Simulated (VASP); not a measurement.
# MgSe (I4/mmm) in VASP: a series of runs

MgSe is run at these levels: LDA; tasks: single point.

All numbers are computed with VASP 6.6.1; they aren't measurements. Logs are shortened: lines on timing, memory, paths and dates and some standing lists are left out, and cuts for length are marked.

## 1. The cell of the first run

The structure is tetragonal, space group I4/mmm (No. 139). The conventional cell has a = 3.662 Å, b = 3.662 Å, c = 5.315 Å, α = 90.00°, β = 90.00°, γ = 90.00°. Within 3.4 Å of Mg (site symmetry 4/mmm) lie 6 Se at 2.59 to 2.66 Å. Se (site symmetry 4/mmm) has 6 Mg at 2.59 to 2.66 Å within 3.4 Å.

## 2. Single point, LDA (strain -0.050 along x and y, -0.025 along z)

File INCAR:

```
PREC = Accurate
ENCUT = 600
EDIFF = 1E-6
ISMEAR = 0
SIGMA = 0.05
LREAL = False
LASPH = True
NELM = 120
ALGO = Normal
ISIF = 2
LWAVE = False
LCHARG = False
GGA = CA
NBANDS = 11
GGA_COMPAT = False
```

File KPOINTS:

```
regular mesh
0
Gamma
  8 8 8
```

File POSCAR:

```
MgSe
1.0
    0.0000000000      2.5892250000      2.6573625000
    2.5892250000      0.0000000000      2.6573625000
    2.5892250000      2.5892250000      0.0000000000
Mg Se
1 1
Direct
    0.0000000000      0.0000000000      0.0000000000
    0.5000000000      0.5000000000      0.5000000000
```

Potentials or basis: VASP PAW LDA potentials, release 64 (Mg, Se).

Command:

```bash
cat potpaw_LDA.64/Mg/POTCAR potpaw_LDA.64/Se/POTCAR > POTCAR
mpirun -np 1 vasp_std > vasp.out
```

OUTCAR:

```text
PREC = Accurate
   ENCUT = 600
   EDIFF = 1E-6
   ISMEAR = 0
   LREAL = False
   LASPH = True
   NELM = 120
   ISIF = 2
   GGA = CA

 ion  position               nearest neighbor table
   1  0.000  0.000  0.000-   2 2.59   2 2.59   2 2.59   2 2.59   2 2.66   2 2.66
   2  0.500  0.500  0.500-   1 2.59   1 2.59   1 2.59   1 2.59   1 2.66   1 2.66

  LATTYP: Found a body centered tetragonal cell.
 ALAT       =     3.6617171110
 C/A-ratio  =     1.4514297088

  Lattice vectors:

 A1 = (  -2.5892250000,   0.0000000000,   2.6573625000)
 A2 = (   2.5892250000,   0.0000000000,   2.6573625000)
 A3 = (   0.0000000000,   2.5892250000,  -2.6573625000)

Analysis of symmetry for initial positions (statically):
=====================================================================
 Subroutine PRICEL returns:
 Original cell was already a primitive cell.

 Routine SETGRP: Setting up the symmetry group for a
 body centered tetragonal supercell.

 Subroutine GETGRP returns: Found 16 space group operations
 (whereof 16 operations were pure point group operations)
 out of a pool of 16 trial point group operations.

The static configuration has the point symmetry D_4h.

Analysis of symmetry for dynamics (positions and initial velocities):
=====================================================================
 Subroutine PRICEL returns:
 Original cell was already a primitive cell.

 Routine SETGRP: Setting up the symmetry group for a
 body centered tetragonal supercell.

 Subroutine GETGRP returns: Found 16 space group operations
 (whereof 16 operations were pure point group operations)
 out of a pool of 16 trial point group operations.

The dynamic configuration has the point symmetry D_4h.

 Subroutine INISYM returns: Found 16 space group operations
 (whereof 16 operations are pure point group operations),
 and found     1 'primitive' translations

----------------------------------------------------------------------------------------

                                     Primitive cell

  volume of cell :      35.6304

  direct lattice vectors                    reciprocal lattice vectors
     0.000000000  2.589225000  2.657362500    -0.193107976  0.193107976  0.188156490
     2.589225000  0.000000000  2.657362500     0.193107976 -0.193107976  0.188156490
     2.589225000  2.589225000  0.000000000     0.193107976  0.193107976 -0.188156490

  length of vectors
     3.710210446  3.710210446  3.661717111     0.331638728  0.331638728  0.331638728
[... 89 lines left out ...]
   POTIM  = 0.5000    time-step for ionic-motion
   TEBEG  =    0.0;   TEEND  =   0.0 temperature during run
   PSTRESS=    0.0 pullay stress
   NELECT =       8.0000    total number of electrons
   NUPDOWN=      -1.0000    fix difference up-down
   EMIN   =  10.00;   EMAX   =-10.00  energy-range for DOS
   EFERMI =   0.00;   METHOD = LEGACY
   ISMEAR =     0;   SIGMA  =   0.05  broadening in eV -4-tet -1-fermi 0-gaus
   EFERMI_NEDOS =   21; number of points for ismear=-14 and -15
   IALGO  =     38    algorithm
   IMIX   =      4    mixing-type and parameters
     AMIX     =   0.40;   BMIX     =  1.00
     AMIX_MAG =   1.60;   BMIX_MAG =  1.00
  volume/ion in A,a.u.               =      17.82       120.22
  Fermi-wavevector in a.u.,A,eV,Ry     =   0.995019  1.880313 13.470622  0.990063
  Thomas-Fermi vector in A             =   2.127010
   LORBIT       =      0    0 simple, 1 ext, 2 COOP (PROOUT), +10 PAW based schemes
   GGA     = CA    functional components
   LHFCALC =     F    Hartree Fock is set to
   AEXX    =    0.0000 exact exchange contribution
   IVDW    =     0    specifies the selected vdW correction
   LEPSILON=     F    determine dielectric tensor
   LRPA    =     F    only Hartree local field effects (RPA)
 non-spin polarized calculation
 Gauss-broadening in eV      SIGMA  =   0.05
  energy-cutoff  :      600.00
  volume of cell :       35.63
 maximum number of plane-waves:      1227
 NGX is ok and might be reduce to    30
   NGX = 15   NGY = 15   NGZ = 15

 number of electron       7.9999999 magnetization

 Free energy of the ion-electron system (eV)
  ---------------------------------------------------
  ext. energy  EPLUGINS =         0.00000000
  ---------------------------------------------------
  free energy    TOTEN  =        -8.51821007 eV

  energy without entropy =       -8.51821007  energy(sigma->0) =       -8.51821007

 E-fermi :   4.7110     XC(G=0): -10.2764

 val. band max:        4.4382423892   @ k =   0.0000   0.0000   0.0000
 cond. band min:       6.1671134337   @ k =   0.5000   0.0000   0.5000
 fundamental gap:      1.7288710445
 Fermi energy:         4.7110227581

 k-point     1 :       0.0000    0.0000    0.0000
  band No.  band energies     occupation
      1      -9.3988      2.00000
      2       4.3120      2.00000
      3       4.3120      2.00000
      4       4.4382      2.00000
      5       7.6929      0.00000
      6      11.4649      0.00000
      7      11.7319      0.00000
      8      11.7319      0.00000
      9      14.2824      0.00000
     10      14.7294      0.00000
     11      15.3716      0.00000
[... 309 lines left out ...]
 k-point    24 :       0.3750    0.0000    0.1250
  band No.  band energies     occupation
      1      -8.2840      2.00000
      2      -0.1751      2.00000
      3       3.1900      2.00000
      4       3.3006      2.00000
      5       8.9946      0.00000
      6      10.3952      0.00000
      7      11.7717      0.00000
      8      12.3635      0.00000
      9      15.3536      0.00000
     10      16.4681      0.00000
     11      17.0459      0.00000

 [... further k-points ...]

------------------------ aborting loop because EDIFF is reached ----------------------------------------

  FORCE on cell =-STRESS in cart. coord.  units (eV):
  Direction    XX          YY          ZZ          XY          YZ          ZX
  --------------------------------------------------------------------------------------
  -------------------------------------------------------------------------------------
  Total        2.0423170      2.0423170      1.1448034      0.0000000      0.0000000     -0.0000000
  in kB       91.8360826     91.8360826     51.4779330      0.0000000      0.0000000     -0.0000000
  external PRESSURE =      78.3833661 kB  Pullay stress =       0.0000000 kB

 VOLUME and BASIS-vectors are now :
 -----------------------------------------------------------------------------
  energy-cutoff  :      600.00
  volume of cell :       35.63
      direct lattice vectors                 reciprocal lattice vectors
     0.000000000  2.589225000  2.657362500    -0.193107976  0.193107976  0.188156490
     2.589225000  0.000000000  2.657362500     0.193107976 -0.193107976  0.188156490
     2.589225000  2.589225000  0.000000000     0.193107976  0.193107976 -0.188156490

 POSITION                                       TOTAL-FORCE (eV/Angst)
 -----------------------------------------------------------------------------------
      0.00000      0.00000      0.00000        -0.000000      0.000000      0.000000
      2.58922      2.58922      2.65736         0.000000     -0.000000      0.000000
 -----------------------------------------------------------------------------------
    total drift:                               -0.000000     -0.000000      0.000000

  FREE ENERGIE OF THE ION-ELECTRON SYSTEM (eV)
  ---------------------------------------------------
  free  energy   TOTEN  =        -8.5182100652 eV

  energy  without entropy=       -8.5182100652  energy(sigma->0) =       -8.51821007
```

OSZICAR:

```text
N       E                     dE             d eps       ncg     rms          rms(c)
DAV:   1     0.259770436202E+02    0.25977E+02   -0.39356E+03  1314   0.680E+02
DAV:   2    -0.726947305527E+01   -0.33247E+02   -0.31704E+02  1627   0.104E+02
DAV:   3    -0.882006343912E+01   -0.15506E+01   -0.15480E+01  1573   0.241E+01
DAV:   4    -0.882806773069E+01   -0.80043E-02   -0.80039E-02  1514   0.197E+00
DAV:   5    -0.882810006108E+01   -0.32330E-04   -0.32331E-04  1601   0.123E-01    0.338E+00
DAV:   6    -0.857004042422E+01    0.25806E+00   -0.41495E-01  1451   0.250E+00    0.216E+00
DAV:   7    -0.852114749105E+01    0.48893E-01   -0.18640E-01  1517   0.174E+00    0.101E+00
DAV:   8    -0.851833651403E+01    0.28110E-02   -0.77669E-03  1412   0.439E-01    0.252E-01
DAV:   9    -0.851821439029E+01    0.12212E-03   -0.37007E-04  1454   0.927E-02    0.944E-02
DAV:  10    -0.851821255466E+01    0.18356E-05   -0.69853E-05  1522   0.366E-02    0.415E-02
DAV:  11    -0.851821007896E+01    0.24757E-05   -0.75769E-06  1436   0.119E-02    0.505E-03
DAV:  12    -0.851821006522E+01    0.13737E-07   -0.29596E-07   733   0.308E-03
   1 F= -.85182101E+01 E0= -.85182101E+01  d E =-.653033E-17
```

Run time: 57 s. Hardware: 1 thread of Intel Xeon 8259CL, shared host; peak memory 0.17 GiB.

Results:

```yaml
Free_energy: -8.5182 eV
Pressure: 7.8 GPa
Band_gap_on_the_k_mesh: 1.73 eV (least direct gap 3.25 eV)
```

Caveat: the cell differs from its parent crystal (strain -0.050 along x and y, -0.025 along z); the cell stands under pressure. A k mesh can miss the band edges.

## 3. Single point, LDA (strain -0.050 along x and y, +0.000 along z)

File INCAR:

```
SYSTEM = MgSe
PREC = Accurate
ENCUT = 600
EDIFF = 1E-6
ISMEAR = 0
SIGMA = 0.05
LREAL = .FALSE.
LASPH = .TRUE.
NELM = 120
ALGO = Normal
ISIF = 2
LWAVE = .FALSE.
LCHARG = .FALSE.
GGA = CA
NBANDS = 11
GGA_COMPAT = .FALSE.
```

File KPOINTS:

```
Automatic mesh
0
G
  8 8 8
  0 0 0
```

File POSCAR:

```
MgSe
1.0
    0.0000000000      2.5892250000      2.7255000000
    2.5892250000      0.0000000000      2.7255000000
    2.5892250000      2.5892250000      0.0000000000
Mg Se
1 1
Direct
    0.0000000000      0.0000000000      0.0000000000
    0.5000000000      0.5000000000      0.5000000000
```

Potentials or basis: VASP PAW LDA potentials, release 64 (Mg, Se).

Command:

```bash
cat potpaw_LDA.64/Mg/POTCAR potpaw_LDA.64/Se/POTCAR > POTCAR
mpirun -np 1 vasp_std > vasp.out
```

Run time: 45 s. Hardware: 1 thread of Intel Xeon 8259CL, shared host; peak memory 0.17 GiB.

Results (log left out):

* Free energy: -8.5356 eV
* Pressure: 5.7 GPa
* Band gap on the k mesh: 1.59 eV (least direct gap 2.99 eV)

Stress tensor (GPa, compression positive):
```
8.03 0.00 0.00
0.00 8.03 0.00
0.00 0.00 1.12
```

Levels at points of the mesh, in eV from the valence-band top:
```tsv
k point	band 2	band 3	band 4	band 5	band 6	band 7
(0.00, 0.00, 0.00)	-0.23	-0.23	0.00	2.99	6.82	7.34
(0.50, 0.00, 0.00)	-5.74	-0.98	-0.76	3.63	5.76	6.26
(0.50, 0.50, 0.00)	-5.07	-2.03	-2.03	1.90	3.55	12.13
(0.50, 0.00, 0.50)	-5.01	-2.54	-2.06	1.59	3.36	11.90
```

Caveat: the cell differs from its parent crystal (strain -0.050 along x and y, +0.000 along z); the cell stands under pressure.
